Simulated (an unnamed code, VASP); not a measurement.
**Two plane-wave programs on SiO2**

File INCAR:

```
SYSTEM = SiO2
PREC = Accurate ; ENCUT = 520
EDIFF = 1E-6 ; ISMEAR = -1
SIGMA = 0.05 ; LREAL = .FALSE.
LASPH = .TRUE. ; NELM = 80
ALGO = Normal ; ISIF = 2
LWAVE = .FALSE. ; LCHARG = .FALSE.
GGA = PE ; NBANDS = 44
```

File KPOINTS:

```
regular mesh
0
G
  6 6 4
  0 0 0
```

POSCAR

```
SiO2
1.0
    4.9755888200      0.0000000000      0.0000000000
    0.0000000000      4.9755888200      0.0000000000
    0.0000000000      0.0000000000      6.9008894400
Si O
4 8
Direct
    0.8032465600      0.8032465600      0.5000000000
    0.6967534400      0.3032465600      0.2500000000
    0.3032465600      0.6967534400      0.7500000000
    0.1967534400      0.1967534400      0.0000000000
    0.7617576300      0.1103870700      0.4320415600
    0.8896129300      0.2382423700      0.0679584400
    0.1103870700      0.7617576300      0.5679584400
    0.2617576300      0.3896129300      0.8179584400
    0.2382423700      0.8896129300      0.9320415600
    0.7382423700      0.6103870700      0.3179584400
    0.3896129300      0.2617576300      0.1820415600
    0.6103870700      0.7382423700      0.6820415600
```

File input.yaml:

```yaml
crystal:
  lattice:
    - [4.97558882, 0.0, 0.0]
    - [0.0, 4.97558882, 0.0]
    - [0.0, 0.0, 6.90088944]
  atoms:
    - { symbol: Si, position: [0.80324656, 0.80324656, 0.5] }
    - { symbol: Si, position: [0.69675344, 0.30324656, 0.25] }
    - { symbol: Si, position: [0.30324656, 0.69675344, 0.75] }
    - { symbol: Si, position: [0.19675344, 0.19675344, 0.0] }
    - { symbol: O, position: [0.76175763, 0.11038707, 0.43204156] }
    - { symbol: O, position: [0.88961293, 0.23824237, 0.06795844] }
    - { symbol: O, position: [0.11038707, 0.76175763, 0.56795844] }
    - { symbol: O, position: [0.26175763, 0.38961293, 0.81795844] }
    - { symbol: O, position: [0.23824237, 0.88961293, 0.93204156] }
    - { symbol: O, position: [0.73824237, 0.61038707, 0.31795844] }
    - { symbol: O, position: [0.38961293, 0.26175763, 0.18204156] }
    - { symbol: O, position: [0.61038707, 0.73824237, 0.68204156] }
hamiltonian:
  xc: pbe
  pseudopotentials: { kind: paw }
kpoints:
  mp_grid: { grid: [6, 6, 4] }
scf:
  occupations: { method: fermi_dirac, width: 0.05 }
basis:
  ecutwfc: "800 eV"
output:
  forces: true
  stress: true
  eigenvalues: true
```

Alike in both runs: task single point; functional PBE; k mesh 6 × 6 × 4; occupations fermi-dirac, width 0.05 eV; no spin polarisation.

|  | VASP | unnamed code |
| --- | --- | --- |
| version | VASP 6.6.1 | unnamed code |
| potentials or method | VASP PAW PBE potentials, release 64 (Si, O) | unnamed-code PAW |
| plane-wave cutoff (eV) | 520 | 800 |
| valence electrons in the cell | 64 | 64 |

```csv
,VASP,unnamed code,unnamed code less VASP
gap on the k mesh at the Fermi level (eV),5.73,5.73,-0.001
least direct gap on the mesh (eV),5.73,5.73,-0.001
pressure (GPa),4.9,4.8,-0.14
"traceless stress, the component that is largest in VASP (GPa)",0.10,0.13,+0.035
rms of the force components (eV/Å),0.130,0.132,+0.0023
```

Atom by atom the forces differ by 0.009 eV/Å (rms over components).

Time and hardware:

- unnamed code: 12 s of wall time on 4 threads of an Arm Neoverse V1, started by `dft run input.yaml --threads 4 --pin off --max-ram 11264MiB --backend cpu --events-out ev --progress --plain --runs-dir out`.

Each run was timed once on a host shared with other jobs, which can slow it. A run may also have computed things that aren't shown. The unnamed code was a development build. These times show the scale of the cost.
